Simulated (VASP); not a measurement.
# Mg16O17 (a cell with a defect) in VASP: single point with PBE

Aim: the single point of Mg16O17 (a cell with a defect) with PBE.

All numbers are computed with VASP 6.6.1; they aren't measurements. Logs are shortened: lines on timing, memory, paths and dates and some standing lists are left out, and cuts for length are marked.

### Step 1. The cell of the first run

The cell holds a defect, 33 atoms: a = 7.369 Å, b = 7.369 Å, c = 7.369 Å, α = 109.47°, β = 109.47°, γ = 109.47°.

### Step 2. Single point, PBE

Input file INCAR:

```
  PREC = Accurate
  ENCUT = 520
  EDIFF = 1E-6
  ISMEAR = -1
  SIGMA = 0.01
  LREAL = Auto
  LASPH = T
  NELM = 120
  ALGO = Normal
  ISIF = 2
  LWAVE = F
  LCHARG = F
  GGA = PE
  NBANDS = 89
  GGA_COMPAT = F
```

Input file KPOINTS:

```
Automatic mesh
0
Gamma
  1 1 1
  0.25 0.25 0.25
```

Input file POSCAR:

```
Mg16O17
1.0
   -4.2543812300      4.2543812300      4.2543812300
    4.2543812300     -4.2543812300      4.2543812300
    4.2543812300      4.2543812300     -4.2543812300
Mg O
16 17
Direct
   -0.0067357621     -0.0073676989     -0.0062123018
    0.0007453493      0.2536355916      0.7547956627
   -0.0057910889      0.5070554056      0.5082091574
    0.0008336112      0.7533773601      0.2543338130
    0.2588611458      0.0095107838      0.7569005517
    0.2348469603      0.2435490484      0.4984219527
    0.2352525422      0.4972719617      0.2448867282
    0.2585809641      0.7556648843      0.0105379602
    0.4928432330     -0.0007360647      0.5007483779
    0.4996137828      0.2598393139      0.2609394739
    0.4928159670      0.4996947582      0.0005074769
    0.5000277091      0.7464342823      0.7474505288
    0.7468772374      0.0071522739      0.2474691249
    0.7470856108      0.2466181198      0.0082304566
    0.7462014635      0.4735555868      0.7787582543
    0.7472611945      0.7782892085      0.4748467264
    0.0012059333      0.0065534795      0.5023862189
   -0.0088563995      0.2490329246      0.2501086392
    0.0010290568      0.5013263703      0.0074735898
    0.0498892761      0.7781666289      0.7789293721
    0.2468622211      0.0002666663      0.2541087509
    0.2469580047      0.2531956921      0.0016960163
    0.2467968767      0.5002236248      0.7543773880
    0.2469147552      0.7531255021      0.5013202590
    0.5027734668      0.0046371021      0.0057928518
    0.4923858222      0.2468643366      0.7532552507
    0.4442232367      0.4754174322      0.4770656155
    0.4923703088      0.7518270759      0.2482447959
    0.7469370581      0.0099666668      0.7519598802
    0.7465727278      0.2437902115      0.5036985132
    0.7467829816      0.5027915658      0.2451022707
    0.7467426703      0.7508580748      0.0110273380
    0.7473554503      0.6279154019      0.6286348955
```

Potentials or basis: VASP PAW PBE potentials, release 64 (Mg, O).

The run is started by

```sh
$ cat potpaw_PBE.64/Mg/POTCAR potpaw_PBE.64/O/POTCAR > POTCAR
$ mpirun -np 1 vasp_std > vasp.out
```

OUTCAR:

```text
PREC = Accurate
   ENCUT = 520
   EDIFF = 1E-6
   ISMEAR = -1
   LREAL = Auto
   LASPH = T
   NELM = 120
   ISIF = 2
   GGA = PE

 ion  position               nearest neighbor table
   1  0.993  0.993  0.994-  20 2.10  29 2.15  32 2.15  21 2.15  22 2.16  18 2.19  33 2.54  12 2.97
                             4 3.01   2 3.01  13 3.01  14 3.01   8 3.02   5 3.03   7 3.04   6 3.04
   2  0.001  0.254  0.755-  23 2.10  22 2.10  29 2.11  30 2.11  17 2.13  19 2.13  15 2.87  16 2.88
                             7 2.95   6 2.95  11 2.96   3 3.01   1 3.01   8 3.02   5 3.02  14 3.05
   3  0.994  0.507  0.508-  20 2.10  23 2.15  24 2.15  31 2.16  30 2.16  18 2.18  33 2.55  10 2.98
                            13 3.01   2 3.01  14 3.01   4 3.01   8 3.02   5 3.02   6 3.03   7 3.04
   4  0.001  0.753  0.254-  21 2.10  24 2.10  32 2.11  31 2.11  19 2.12  17 2.13  16 2.87  15 2.88
                             6 2.95   7 2.95   9 2.96   1 3.01   3 3.01   8 3.02   5 3.02  14 3.05
   5  0.259  0.010  0.757-  20 1.98  26 2.02  25 2.12  24 2.13  22 2.13  17 2.17  14 2.94   9 2.95
                            11 2.95   6 2.97   2 3.02   4 3.02   3 3.02   1 3.03  10 3.03  12 3.03
   6  0.235  0.244  0.498-  27 1.98  17 2.02  18 2.12  21 2.13  23 2.13  26 2.17  13 2.94   4 2.95
                             2 2.95   5 2.97  11 3.02   9 3.02  10 3.02  12 3.03   3 3.03   1 3.04
   7  0.235  0.497  0.245-  27 1.98  19 2.02  18 2.12  22 2.12  24 2.13  28 2.16  14 2.94   2 2.95
                             4 2.95   8 2.97  11 3.02   9 3.02  10 3.02  12 3.03   3 3.04   1 3.04
   8  0.259  0.756  0.011-  20 1.98  28 2.02  25 2.12  23 2.13  21 2.13  19 2.16  13 2.94   9 2.95
                            11 2.95   7 2.97   4 3.02   2 3.02   1 3.02   3 3.02  10 3.03  12 3.04
   9  0.493  0.999  0.501-  24 2.10  21 2.10  29 2.11  30 2.11  28 2.13  26 2.13  15 2.87  16 2.88
                             5 2.95   8 2.95   4 2.96  12 3.01  10 3.01   7 3.02   6 3.02  13 3.05
  10  0.500  0.260  0.261-  27 2.10  22 2.15  21 2.15  30 2.15  31 2.15  25 2.18  33 2.56   3 2.98
                            13 3.01  14 3.01  11 3.01   9 3.01   7 3.02   6 3.02   5 3.03   8 3.03
  11  0.493  0.500  0.001-  23 2.10  22 2.10  32 2.11  31 2.11  26 2.13  28 2.13  16 2.87  15 2.87
                             5 2.95   8 2.95   2 2.96  12 3.01  10 3.01   7 3.02   6 3.02  14 3.05
  12  0.500  0.746  0.747-  27 2.09  24 2.15  32 2.15  29 2.15  23 2.16  25 2.19  33 2.54   1 2.97
                             9 3.01  11 3.01  13 3.01  14 3.01   7 3.03   6 3.03   5 3.03   8 3.04
  13  0.747  0.007  0.247-  25 2.06  18 2.06  32 2.10  30 2.10  17 2.17  28 2.17  16 2.75  14 2.88
                             6 2.94   8 2.94   3 3.01  10 3.01  12 3.01   1 3.01   9 3.05   2 3.05
  14  0.747  0.247  0.008-  18 2.06  25 2.06  29 2.10  31 2.10  19 2.17  26 2.17  15 2.75  13 2.88
                             7 2.94   5 2.94   3 3.01  10 3.01   1 3.01  12 3.01   4 3.05   2 3.05
  15  0.746  0.474  0.779-  33 1.83  26 1.95  19 1.95  30 2.17  32 2.18  27 2.58  20 2.59  14 2.75
                             9 2.87   2 2.87  11 2.87   4 2.88   6 3.09   8 3.10  10 3.13   3 3.14
  16  0.747  0.778  0.475-  33 1.83  17 1.95  28 1.95  31 2.17  29 2.18  20 2.58  27 2.59  13 2.75
                             4 2.87  11 2.87   2 2.88   9 2.88   5 3.09   7 3.10   3 3.13  10 3.14
  17  0.001  0.007  0.502-  16 1.95   6 2.02   2 2.13   4 2.13   5 2.17  13 2.17
  18  0.991  0.249  0.250-  13 2.06  14 2.06   6 2.12   7 2.12   3 2.18   1 2.19
  19  0.001  0.501  0.007-  15 1.95   7 2.02   4 2.12   2 2.13   8 2.16  14 2.17
  20  0.050  0.778  0.779-  33 1.82   5 1.98   8 1.98   3 2.10   1 2.10  16 2.58  15 2.59
  21  0.247  0.000  0.254-   4 2.10   9 2.10   6 2.13   8 2.13  10 2.15   1 2.15
  22  0.247  0.253  0.002-  11 2.10   2 2.10   7 2.12   5 2.13  10 2.15   1 2.16
  23  0.247  0.500  0.754-  11 2.10   2 2.10   8 2.13   6 2.13   3 2.15  12 2.16
  24  0.247  0.753  0.501-   9 2.10   4 2.10   5 2.13   7 2.13   3 2.15  12 2.15
  25  0.503  0.005  0.006-  13 2.06  14 2.06   5 2.12   8 2.12  10 2.18  12 2.19
  26  0.492  0.247  0.753-  15 1.95   5 2.02  11 2.13   9 2.13   6 2.17  14 2.17
  27  0.444  0.475  0.477-  33 1.82   6 1.98   7 1.98  12 2.09  10 2.10  15 2.58  16 2.59
  28  0.492  0.752  0.248-  16 1.95   8 2.02   9 2.13  11 2.13   7 2.16  13 2.17
  29  0.747  0.010  0.752-  14 2.10   9 2.11   2 2.11   1 2.15  12 2.15  16 2.18
  30  0.747  0.244  0.504-  13 2.10   9 2.11   2 2.11  10 2.15   3 2.16  15 2.17
  31  0.747  0.503  0.245-  14 2.10   4 2.11  11 2.11  10 2.15   3 2.16  16 2.17
  32  0.747  0.751  0.011-  13 2.10  11 2.11   4 2.11   1 2.15  12 2.15  15 2.18
  33  0.747  0.628  0.629-  20 1.82  27 1.82  16 1.83  15 1.83   1 2.54  12 2.54   3 2.55  10 2.56

  LATTYP: Found a body centered cubic cell.
 ALAT       =     8.5087624600

  Lattice vectors:

 A1 = (  -4.2543812300,   4.2543812300,   4.2543812300)
 A2 = (   4.2543812300,  -4.2543812300,   4.2543812300)
 A3 = (   4.2543812300,   4.2543812300,  -4.2543812300)

Analysis of symmetry for initial positions (statically):
=====================================================================
 Subroutine PRICEL returns:
 Original cell was already a primitive cell.

 Routine SETGRP: Setting up the symmetry group for a
 body centered cubic supercell.

 Subroutine GETGRP returns: Found  1 space group operations
 (whereof  1 operations were pure point group operations)
 out of a pool of 48 trial point group operations.

The static configuration has the point symmetry C_1 .

[... 122 lines left out ...]
     0.250000000  0.250000000  0.250000000

 Subroutine IBZKPT returns following result:
 ===========================================

 Found      1 irreducible k-points:

 Following reciprocal coordinates:
            Coordinates               Weight
  0.250000  0.250000  0.250000      2.000000
   k-points           NKPTS =      1   k-points in BZ     NKDIM =      1   number of bands    NBANDS=     89
   number of dos      NEDOS =    301   number of ions     NIONS =     33
   total plane-waves  NPLWV = 175616
   dimension x,y,z NGX =    56 NGY =   56 NGZ =   56
   dimension x,y,z NGXF=   112 NGYF=  112 NGZF=  112
   ions per type =              16  17
   NGX,Y,Z   is equivalent  to a cutoff of  12.63, 12.63, 12.63 a.u.
   NGXF,Y,Z  is equivalent  to a cutoff of  25.27, 25.27, 25.27 a.u.
 SYSTEM =  unknown system
   PREC   = accura    normal or accurate (medium, high low for compatibility)
   ISTART =      0    job   : 0-new  1-cont  2-samecut
   ICHARG =      2    charge: 1-file 2-atom 10-const
   ISPIN  =      1    spin polarized calculation?
   LNONCOLLINEAR =      F non collinear calculations
   LSORBIT =      F    spin-orbit coupling
   LASPH  =      T    aspherical Exc in radial PAW
   ENCUT  =  520.0 eV  38.22 Ry    6.18 a.u.  13.70 13.70 13.70*2*pi/ulx,y,z
   NELM   =    120;   NELMIN=  2; NELMDL= -5     # of ELM steps
   EDIFF  = 0.1E-05   stopping-criterion for ELM
   LREAL  =      T    real-space projection
   EDIFFG = 0.1E-04   stopping-criterion for IOM
   NSW    =      0    number of steps for IOM
   IBRION =     -1    ionic relax: 0-MD 1-quasi-New 2-CG
   NFREE  =      0    steps in history (QN), initial steepest desc. (CG)
   ISIF   =      2    stress and relaxation
   ISYM   =      2    0-nonsym 1-usesym 2-fastsym
   POTIM  = 0.5000    time-step for ionic-motion
   TEBEG  =    0.0;   TEEND  =   0.0 temperature during run
   PSTRESS=    0.0 pullay stress
   NELECT =     134.0000    total number of electrons
   NUPDOWN=      -1.0000    fix difference up-down
   EMIN   =  10.00;   EMAX   =-10.00  energy-range for DOS
   EFERMI =   0.00;   METHOD = LEGACY
   ISMEAR =    -1;   SIGMA  =   0.01  broadening in eV -4-tet -1-fermi 0-gaus
   EFERMI_NEDOS =   21; number of points for ismear=-14 and -15
   IALGO  =     38    algorithm
   IMIX   =      4    mixing-type and parameters
     AMIX     =   0.40;   BMIX     =  1.00
     AMIX_MAG =   1.60;   BMIX_MAG =  1.00
  volume/ion in A,a.u.               =       9.33        62.99
  Fermi-wavevector in a.u.,A,eV,Ry     =   1.240471  2.344151 20.936222  1.538769
  Thomas-Fermi vector in A             =   2.374910
   LORBIT       =      0    0 simple, 1 ext, 2 COOP (PROOUT), +10 PAW based schemes
   GGA     = PE    functional components
   LHFCALC =     F    Hartree Fock is set to
   AEXX    =    0.0000 exact exchange contribution
   IVDW    =     0    specifies the selected vdW correction
   LEPSILON=     F    determine dielectric tensor
   LRPA    =     F    only Hartree local field effects (RPA)
 non-spin polarized calculation
  energy-cutoff  :      520.00
  volume of cell :      308.01
 maximum number of plane-waves:      8280
 NGX is ok and might be reduce to    54

 number of electron     133.9999998 magnetization

 Free energy of the ion-electron system (eV)
  ---------------------------------------------------
  ext. energy  EPLUGINS =         0.00000000
  ---------------------------------------------------
  free energy    TOTEN  =      -191.98887141 eV

  energy without entropy =     -191.98887141  energy(sigma->0) =     -191.98887141

 E-fermi :   3.6379     XC(G=0): -11.0621

 val. band max:        3.3828895812   @ k =   0.2500   0.2500   0.2500
 cond. band min:       6.5558213619   @ k =   0.2500   0.2500   0.2500
 fundamental gap:      3.1729317807
 Fermi energy:         3.6378523012

 k-point     1 :       0.2500    0.2500    0.2500
  band No.  band energies     occupation
      1     -15.3243      2.00000
      2     -13.7528      2.00000
      3     -13.6348      2.00000
      4     -13.5100      2.00000
      5     -13.2116      2.00000
      6     -13.0606      2.00000
[... 71 lines left out ...]
     78      12.6385      0.00000
     79      12.7456      0.00000
 [bands above 79 left out]

------------------------ aborting loop because EDIFF is reached ----------------------------------------

  FORCE on cell =-STRESS in cart. coord.  units (eV):
  Direction    XX          YY          ZZ          XY          YZ          ZX
  --------------------------------------------------------------------------------------
  -------------------------------------------------------------------------------------
  Total        5.5850951     15.9201123     16.1976310     -0.0183978     -3.5584562     -0.0246410
  in kB       29.0517266     82.8109003     84.2544564     -0.0956988    -18.5098547     -0.1281740
  external PRESSURE =      65.3723611 kB  Pullay stress =       0.0000000 kB

 VOLUME and BASIS-vectors are now :
 -----------------------------------------------------------------------------
  energy-cutoff  :      520.00
  volume of cell :      308.01
      direct lattice vectors                 reciprocal lattice vectors
    -4.254381230  4.254381230  4.254381230     0.000000000  0.117525904  0.117525904
     4.254381230 -4.254381230  4.254381230     0.117525904  0.000000000  0.117525904
     4.254381230  4.254381230 -4.254381230     0.117525904  0.117525904  0.000000000

 POSITION                                       TOTAL-FORCE (eV/Angst)
 -----------------------------------------------------------------------------------
      4.22526      4.23064      4.22081         0.014455      0.004543      0.012673
      4.28708      2.13530     -2.12895        -0.008628      0.006004     -0.002338
      0.08958      4.23465      4.22484        -0.003142     -0.002757      0.003846
      4.28364     -2.11957      2.12667         0.011431      0.000563     -0.000210
      2.15931      4.28097     -2.07839         0.001842     -0.001760     -0.008611
      2.15750      2.08345     -0.08520         0.013928     -0.001030      0.016812
[... 25 lines left out ...]
      0.06442      0.02941      6.32445        -0.014597     -0.000909      0.003962
      2.16631      3.18260      3.17647        -0.009371      0.048970     -0.029932
 -----------------------------------------------------------------------------------
    total drift:                               -0.003620      0.000676      0.008705

  FREE ENERGIE OF THE ION-ELECTRON SYSTEM (eV)
  ---------------------------------------------------
  free  energy   TOTEN  =      -191.9888714070 eV

  energy  without entropy=     -191.9888714070  energy(sigma->0) =     -191.98887141
```

Wall time 1.8 min (1 thread of Intel Xeon 8481C, shared host); peak memory 0.4 GiB.

Results:

| Property | Result |
| --- | --- |
| Free energy | -191.9889 eV |
| Pressure | 6.5 GPa |
| Largest force | 0.058 eV/Å |
| Band gap on the k mesh | 3.17 eV |

Forces in eV/Å, atoms in the order of the input:
```
Mg   0.014  0.005  0.013
Mg  -0.009  0.006 -0.002
Mg  -0.003 -0.003  0.004
Mg   0.011  0.001  0.000
Mg   0.002 -0.002 -0.009
Mg   0.014 -0.001  0.017
Mg   0.021  0.010 -0.006
Mg  -0.002 -0.004  0.006
Mg   0.000 -0.003  0.002
Mg   0.005 -0.001 -0.002
Mg   0.005  0.006 -0.007
Mg   0.004 -0.002 -0.005
Mg   0.001  0.000 -0.004
Mg   0.001  0.001 -0.014
Mg   0.017 -0.001  0.019
Mg   0.021 -0.016 -0.014
O   -0.005  0.006  0.018
O   -0.007 -0.004 -0.004
O   -0.008  0.002  0.002
O    0.005  0.015  0.000
O   -0.005  0.000 -0.011
O   -0.014 -0.014  0.003
O   -0.002 -0.008  0.000
O   -0.001 -0.002 -0.004
O    0.001 -0.005 -0.002
O   -0.007  0.001 -0.007
O   -0.021 -0.015  0.004
O   -0.006 -0.025  0.017
O    0.001  0.002 -0.001
O    0.003 -0.001  0.010
O   -0.014  0.003  0.003
O   -0.015 -0.001  0.004
O   -0.009  0.049 -0.030
```

Caveat: the k points lie up to 1.04 Å⁻¹ apart.
